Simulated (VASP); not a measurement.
# Ge (P6_3mc) in VASP: a series of runs

Runs on Ge. Level: LDA. Tasks: single point.

Everything below comes from runs of VASP 6.6.1. Logs are shortened: lines on timing, memory, paths and dates and some standing lists are left out, and cuts for length are marked.

**1. The cell of the first run**

It takes space group P6_3mc (No. 186, hexagonal). Conventional cell: a = 4.077 Å, b = 4.077 Å, c = 11.066 Å, α = 90.00°, β = 90.00°, γ = 120.00°. Within 3.2 Å of Ge (site symmetry 3m) lie 3 Ge at 2.45 Å. Ge (site symmetry 3m) has 3 Ge at 2.45 Å within 3.2 Å.

**2. Single point, LDA**

INCAR

```
SYSTEM = Ge
  PREC = Accurate
  ENCUT = 520
  EDIFF = 1E-6
  ISMEAR = -1
  SIGMA = 0.05
  LREAL = .FALSE.
  LASPH = .TRUE.
  NELM = 60
  ALGO = Normal
  ISIF = 2
  LWAVE = .FALSE.
  LCHARG = .TRUE.
  LELF = .TRUE.
  LVHAR = .TRUE.
  NBANDS = 36
```

KPOINTS

```
regular mesh
0
G
  8 8 3
  0 0 0
```

POSCAR

```
Ge
1.0
    4.0772291900      0.0000000000      0.0000000000
   -2.0386145949      3.5309840555      0.0000000000
    0.0000000000      0.0000000000     11.0661648237
Ge
4
Direct
    0.6666666667      0.3333333333      0.4148480000
    0.3333333333      0.6666666667      0.9148480000
    0.0000000000      0.0000000000      0.4774520000
    0.0000000000      0.0000000000      0.9774520000
```

Potentials or basis: VASP PAW LDA potentials, release 64 (Ge_d).

On the command line:

```
cat potpaw_LDA.64/Ge_d/POTCAR > POTCAR
mpirun -np 1 vasp_std > vasp.out
```

OUTCAR:

```text
SYSTEM = Ge
   PREC = Accurate
   ENCUT = 520
   EDIFF = 1E-6
   ISMEAR = -1
   LREAL = .FALSE.
   LASPH = .TRUE.
   NELM = 60
   ISIF = 2

 ion  position               nearest neighbor table
   1  0.667  0.333  0.415-   3 2.45   3 2.45   3 2.45
   2  0.333  0.667  0.915-   4 2.45   4 2.45   4 2.45
   3  0.000  0.000  0.477-   1 2.45   1 2.45   1 2.45
   4  0.000  0.000  0.977-   2 2.45   2 2.45   2 2.45

  LATTYP: Found a hexagonal cell.
 ALAT       =     4.0772291900
 C/A-ratio  =     2.7141385259

  Lattice vectors:

 A1 = (   4.0772291900,   0.0000000000,   0.0000000000)
 A2 = (  -2.0386145949,   3.5309840555,   0.0000000000)
 A3 = (   0.0000000000,   0.0000000000,  11.0661648237)

Analysis of symmetry for initial positions (statically):
=====================================================================
 Subroutine PRICEL returns:
 Original cell was already a primitive cell.

 Routine SETGRP: Setting up the symmetry group for a
 hexagonal supercell.

 Subroutine GETGRP returns: Found 12 space group operations
 (whereof  6 operations were pure point group operations)
 out of a pool of 24 trial point group operations.

The static configuration has the point symmetry C_3v.
 The point group associated with its full space group is C_6v.

Analysis of symmetry for dynamics (positions and initial velocities):
=====================================================================
 Subroutine PRICEL returns:
 Original cell was already a primitive cell.

 Routine SETGRP: Setting up the symmetry group for a
 hexagonal supercell.

 Subroutine GETGRP returns: Found 12 space group operations
 (whereof  6 operations were pure point group operations)
 out of a pool of 24 trial point group operations.

The dynamic configuration has the point symmetry C_3v.
 The point group associated with its full space group is C_6v.

 Subroutine INISYM returns: Found 12 space group operations
 (whereof  6 operations are pure point group operations),
 and found     1 'primitive' translations

----------------------------------------------------------------------------------------

                                     Primitive cell

  volume of cell :     159.3155

  direct lattice vectors                    reciprocal lattice vectors
     4.077229190  0.000000000  0.000000000     0.245264603  0.141603585  0.000000000
    -2.038614595  3.530984055  0.000000000     0.000000000  0.283207170  0.000000000
     0.000000000  0.000000000 11.066164824     0.000000000  0.000000000  0.090365544

  length of vectors
     4.077229190  4.077229190 11.066164824     0.283207170  0.283207170  0.090365544

  position of ions in fractional coordinates (direct lattice)
     0.666666667  0.333333333  0.414848000
     0.333333333  0.666666667  0.914848000
     0.000000000  0.000000000  0.477452000
     0.000000000  0.000000000  0.977452000

  ion indices of the primitive-cell ions
   primitive index   ion index
                 1           1
                 2           2
                 3           3
                 4           4

----------------------------------------------------------------------------------------

 KPOINTS: regular mesh

Automatic generation of k-mesh.
 Grid dimensions read from file:
 generate k-points for:    8    8    3

 Generating k-lattice:

  Cartesian coordinates                     Fractional coordinates (reciprocal lattice)
     0.030658075  0.017700448  0.000000000     0.125000000 -0.000000000  0.000000000
     0.000000000  0.035400896  0.000000000     0.000000000  0.125000000  0.000000000
     0.000000000  0.000000000  0.030121848     0.000000000  0.000000000  0.333333333

  Length of vectors
     0.035400896  0.035400896  0.030121848

  Shift w.r.t. Gamma in fractional coordinates (k-lattice)
     0.000000000  0.000000000  0.000000000

 Subroutine IBZKPT returns following result:
 ===========================================

 Found     20 irreducible k-points:

 Following reciprocal coordinates:
            Coordinates               Weight
  0.000000  0.000000  0.000000      1.000000
  0.125000 -0.000000  0.000000      6.000000
  0.250000 -0.000000  0.000000      6.000000
  0.375000 -0.000000  0.000000      6.000000
  0.500000 -0.000000  0.000000      3.000000
  0.125000  0.125000  0.000000      6.000000
[... 12 lines left out ...]
  0.250000  0.250000  0.333333     12.000000
  0.375000  0.250000  0.333333     12.000000
   k-points           NKPTS =     20   k-points in BZ     NKDIM =     20   number of bands    NBANDS=     36
   number of dos      NEDOS =    301   number of ions     NIONS =      4
   total plane-waves  NPLWV =  75600
   dimension x,y,z NGX =    30 NGY =   30 NGZ =   84
   dimension x,y,z NGXF=    60 NGYF=   60 NGZF=  168
   ions per type =               4
   NGX,Y,Z   is equivalent  to a cutoff of  12.23, 12.23, 12.62 a.u.
   NGXF,Y,Z  is equivalent  to a cutoff of  24.46, 24.46, 25.24 a.u.
 SYSTEM =  Ge
   PREC   = accura    normal or accurate (medium, high low for compatibility)
   ISTART =      0    job   : 0-new  1-cont  2-samecut
   ICHARG =      2    charge: 1-file 2-atom 10-const
   ISPIN  =      1    spin polarized calculation?
   LNONCOLLINEAR =      F non collinear calculations
   LSORBIT =      F    spin-orbit coupling
   LASPH  =      T    aspherical Exc in radial PAW
   ENCUT  =  520.0 eV  38.22 Ry    6.18 a.u.   7.58  7.58 20.58*2*pi/ulx,y,z
   NELM   =     60;   NELMIN=  2; NELMDL= -5     # of ELM steps
   EDIFF  = 0.1E-05   stopping-criterion for ELM
   LREAL  =      F    real-space projection
   EDIFFG = 0.1E-04   stopping-criterion for IOM
   NSW    =      0    number of steps for IOM
   IBRION =     -1    ionic relax: 0-MD 1-quasi-New 2-CG
   NFREE  =      0    steps in history (QN), initial steepest desc. (CG)
   ISIF   =      2    stress and relaxation
   ISYM   =      2    0-nonsym 1-usesym 2-fastsym
   POTIM  = 0.5000    time-step for ionic-motion
   TEBEG  =    0.0;   TEEND  =   0.0 temperature during run
   PSTRESS=    0.0 pullay stress
   NELECT =      56.0000    total number of electrons
   NUPDOWN=      -1.0000    fix difference up-down
   EMIN   =  10.00;   EMAX   =-10.00  energy-range for DOS
   EFERMI =   0.00;   METHOD = LEGACY
   ISMEAR =    -1;   SIGMA  =   0.05  broadening in eV -4-tet -1-fermi 0-gaus
   EFERMI_NEDOS =   21; number of points for ismear=-14 and -15
   IALGO  =     38    algorithm
   IMIX   =      4    mixing-type and parameters
     AMIX     =   0.40;   BMIX     =  1.00
     AMIX_MAG =   1.60;   BMIX_MAG =  1.00
  volume/ion in A,a.u.               =      39.83       268.78
  Fermi-wavevector in a.u.,A,eV,Ry     =   1.155362  2.183318 18.161899  1.334862
  Thomas-Fermi vector in A             =   2.291991
   LORBIT       =      0    0 simple, 1 ext, 2 COOP (PROOUT), +10 PAW based schemes
   GGA     = CA    functional components
   LHFCALC =     F    Hartree Fock is set to
   AEXX    =    0.0000 exact exchange contribution
   IVDW    =     0    specifies the selected vdW correction
   LEPSILON=     F    determine dielectric tensor
   LRPA    =     F    only Hartree local field effects (RPA)
 non-spin polarized calculation
  energy-cutoff  :      520.00
  volume of cell :      159.32
 maximum number of plane-waves:      4315
   NGX = 15   NGY = 15   NGZ = 41

 number of electron      55.9999954 magnetization

 Free energy of the ion-electron system (eV)
  ---------------------------------------------------
  ext. energy  EPLUGINS =         0.00000000
  ---------------------------------------------------
  free energy    TOTEN  =       -18.23575319 eV

  energy without entropy =      -18.23534452  energy(sigma->0) =      -18.23554885

 E-fermi :   0.4161     XC(G=0):  -7.4975

 val. band max:        0.1475827890   @ k =   0.3750   0.2500   0.0000
 cond. band min:       0.6075337856   @ k =   0.0000   0.0000   0.0000
 fundamental gap:      0.4599509965
 Fermi energy:         0.4160771438

 k-point     1 :       0.0000    0.0000    0.0000
  band No.  band energies     occupation
      1     -24.1652      2.00000
      2     -24.1652      2.00000
      3     -24.1652      2.00000
      4     -24.1652      2.00000
      5     -24.1215      2.00000
      6     -24.1215      2.00000
[... 28 lines left out ...]
     35       4.2713      0.00000
     36       4.2713      0.00000

 k-point     2 :       0.1250   -0.0000    0.0000
  band No.  band energies     occupation
      1     -24.1724      2.00000
      2     -24.1724      2.00000
      3     -24.1701      2.00000
      4     -24.1701      2.00000
      5     -24.1346      2.00000
      6     -24.1345      2.00000
[... 28 lines left out ...]
     35       4.8324      0.00000
     36       4.8672      0.00000

 k-point     3 :       0.2500   -0.0000    0.0000
  band No.  band energies     occupation
      1     -24.1817      2.00000
      2     -24.1817      2.00000
      3     -24.1775      2.00000
      4     -24.1775      2.00000
      5     -24.1478      2.00000
      6     -24.1478      2.00000
[... 28 lines left out ...]
     35       6.0688      0.00000
     36       6.1715      0.00000

 k-point     4 :       0.3750   -0.0000    0.0000
  band No.  band energies     occupation
      1     -24.1832      2.00000
      2     -24.1832      2.00000
      3     -24.1818      2.00000
      4     -24.1818      2.00000
      5     -24.1612      2.00000
      6     -24.1612      2.00000
[... 28 lines left out ...]
     35       6.8602      0.00000
     36       7.1339      0.00000

 k-point     5 :       0.5000   -0.0000    0.0000
  band No.  band energies     occupation
      1     -24.1830      2.00000
      2     -24.1830      2.00000
      3     -24.1794      2.00000
      4     -24.1794      2.00000
      5     -24.1699      2.00000
      6     -24.1699      2.00000
[... 499 lines left out ...]
 k-point    18 :       0.3750    0.1250    0.3333
  band No.  band energies     occupation
      1     -24.1917      2.00000
      2     -24.1916      2.00000
      3     -24.1775      2.00000
      4     -24.1775      2.00000
      5     -24.1677      2.00000
      6     -24.1677      2.00000
[... 28 lines left out ...]
     35       6.2508      0.00000
     36       7.0007      0.00000

 k-point    19 :       0.2500    0.2500    0.3333
  band No.  band energies     occupation
      1     -24.1971      2.00000
      2     -24.1971      2.00000
      3     -24.1775      2.00000
      4     -24.1775      2.00000
      5     -24.1661      2.00000
      6     -24.1661      2.00000
[... 28 lines left out ...]
     35       5.4483      0.00000
     36       5.6489      0.00000

 k-point    20 :       0.3750    0.2500    0.3333
  band No.  band energies     occupation
      1     -24.2014      2.00000
      2     -24.2014      2.00000
      3     -24.1745      2.00000
      4     -24.1745      2.00000
      5     -24.1715      2.00000
      6     -24.1715      2.00000
[... 28 lines left out ...]
     35       6.5803      0.00000
     36       6.9679      0.00000

------------------------ aborting loop because EDIFF is reached ----------------------------------------

  FORCE on cell =-STRESS in cart. coord.  units (eV):
  Direction    XX          YY          ZZ          XY          YZ          ZX
  --------------------------------------------------------------------------------------
  -------------------------------------------------------------------------------------
  Total       -3.8583463     -3.8583463     -1.0596357     -0.0000000     -0.0000000      0.0000000
  in kB      -38.8019694    -38.8019694    -10.6563664     -0.0000000     -0.0000000      0.0000000
  external PRESSURE =     -29.4201017 kB  Pullay stress =       0.0000000 kB

 VOLUME and BASIS-vectors are now :
 -----------------------------------------------------------------------------
  energy-cutoff  :      520.00
  volume of cell :      159.32
      direct lattice vectors                 reciprocal lattice vectors
     4.077229190  0.000000000  0.000000000     0.245264603  0.141603585  0.000000000
    -2.038614595  3.530984055  0.000000000     0.000000000  0.283207170  0.000000000
     0.000000000  0.000000000 11.066164824     0.000000000  0.000000000  0.090365544

 POSITION                                       TOTAL-FORCE (eV/Angst)
 -----------------------------------------------------------------------------------
      2.03861      1.17699      4.59078        -0.000000      0.000000      0.310522
     -0.00000      2.35399     10.12386         0.000000      0.000000      0.310522
      0.00000      0.00000      5.28356        -0.000000      0.000000     -0.310522
      0.00000      0.00000     10.81664        -0.000000      0.000000     -0.310522
 -----------------------------------------------------------------------------------
    total drift:                               -0.000000     -0.000000      0.000799

  FREE ENERGIE OF THE ION-ELECTRON SYSTEM (eV)
  ---------------------------------------------------
  free  energy   TOTEN  =       -18.2357531875 eV

  energy  without entropy=      -18.2353445153  energy(sigma->0) =      -18.23554885
```

Run time: 51 s. Hardware: 1 thread of Intel Xeon 6975P-C (Granite Rapids), shared host; peak memory 0.25 GiB.

Results:

```yaml
Free_energy: -18.2358 eV
Pressure: -2.9 GPa
Largest_force: 0.311 eV/Å
Band_gap_on_the_k_mesh: 0.46 eV (least direct gap 0.60 eV)
```

Forces in eV/Å, atoms in the order of the input:
```
Ge   0.000  0.000  0.311
Ge   0.000  0.000  0.311
Ge   0.000  0.000 -0.311
Ge   0.000  0.000 -0.311
```

A k mesh can miss the band edges.

[end of part 1 of 2]
